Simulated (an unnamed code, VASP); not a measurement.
One calculation of Al5Cu3, two programs

INCAR

```
SYSTEM = Al5Cu3
PREC = Accurate ; ENCUT = 600
EDIFF = 1E-7 ; ISMEAR = 0
SIGMA = 0.2 ; LREAL = .FALSE.
LASPH = .TRUE. ; NELM = 120
ALGO = Normal ; ISIF = 3
LWAVE = .FALSE. ; LCHARG = .FALSE.
GGA = PE ; IBRION = 2
NSW = 36 ; EDIFFG = -0.08
GGA_COMPAT = .FALSE. ; NELMIN = 4
```

KPOINTS

```
Automatic mesh
0
G
  4 4 4
  0 0 0
```

Contents of POSCAR:

```
Al5Cu3
1.0
   -2.6566289800      2.6566289800      4.4672121700
    2.6566289800     -2.6566289800      4.4672121700
    2.6566289800      2.6566289800     -4.4672121700
Al Cu
5 3
Direct
    0.5000000000      0.5000000000      0.5000000000
    0.0000000000      0.0000000000      0.5000000000
    0.5000000000      0.0000000000      0.0000000000
    0.0000000000      0.5000000000      0.0000000000
    0.5000000000      0.5000000000      0.0000000000
    0.0000000000      0.0000000000      0.0000000000
    0.2974429900      0.2974429900      0.0000000000
    0.7025570100      0.7025570100      0.0000000000
```

Input for the unnamed code:

```yaml
crystal:
  lattice:
    - [-2.65662898, 2.65662898, 4.46721217]
    - [2.65662898, -2.65662898, 4.46721217]
    - [2.65662898, 2.65662898, -4.46721217]
  atoms:
    - { symbol: Al, position: [0.5, 0.5, 0.5] }
    - { symbol: Al, position: [0.0, 0.0, 0.5] }
    - { symbol: Al, position: [0.5, 0.0, 0.0] }
    - { symbol: Al, position: [0.0, 0.5, 0.0] }
    - { symbol: Al, position: [0.5, 0.5, 0.0] }
    - { symbol: Cu, position: [0.0, 0.0, 0.0] }
    - { symbol: Cu, position: [0.29744299, 0.29744299, 0.0] }
    - { symbol: Cu, position: [0.70255701, 0.70255701, 0.0] }
basis:
  ecutwfc: 420
kpoints:
  mp_grid: { grid: [4, 4, 4] }
hamiltonian:
  xc: pbe
scf:
  occupations: { method: gaussian, width: 0.2 }
  lower_state_search: "off"
output:
  forces: true
  stress: true
  eigenvalues: true
relax:
  adjacent_minimum: "off"
  f_tol: 0.08
  max_steps: 16
  cell: { stress_tol: 0.8 }
```

Alike in both runs: task relaxation of cell and atoms; functional PBE; k mesh 4 × 4 × 4; occupations gaussian, width 0.2 eV; no spin polarisation.

|  | VASP | unnamed code |
| --- | --- | --- |
| version | VASP 6.6.1 | unnamed code |
| potentials or method | VASP PAW PBE potentials, release 64 (Al, Cu) | scalar-relativistic, plane waves, PAW |
| plane-wave cutoff (eV) | 600 | 420 |
| valence electrons in the cell | 48 | 72 |

```tsv
	VASP	unnamed code	unnamed code less VASP
gap on the k mesh at the Fermi level, each at its own relaxed structure (eV)	none	none	-
relaxed volume (Å³/atom)	23.54	23.52	-0.024
relaxed length of the cell vector where the two differ most in proportion (Å)	6.450	6.448	-0.0018
```

A gap of «none» marks a metal or a gap that the smearing closes. VASP's potentials hold 48 valence electrons a cell and the unnamed code's 72, so a difference there can come from the potentials and not from the codes.

Noted on VASP's run: the volume moved by over 15 %.

Run times:

- unnamed code: 61 s of wall time on 1 thread of an Arm Neoverse V2, started by `dft run input.yaml --threads 1 --pin off --max-ram 2560MiB --backend cpu --events-out ev --progress --plain --runs-dir out`.

Each time is that of a single run on a shared host, so it is rough. The unnamed code's time covers its whole relaxation, of 10 steps. The unnamed code was a development build.
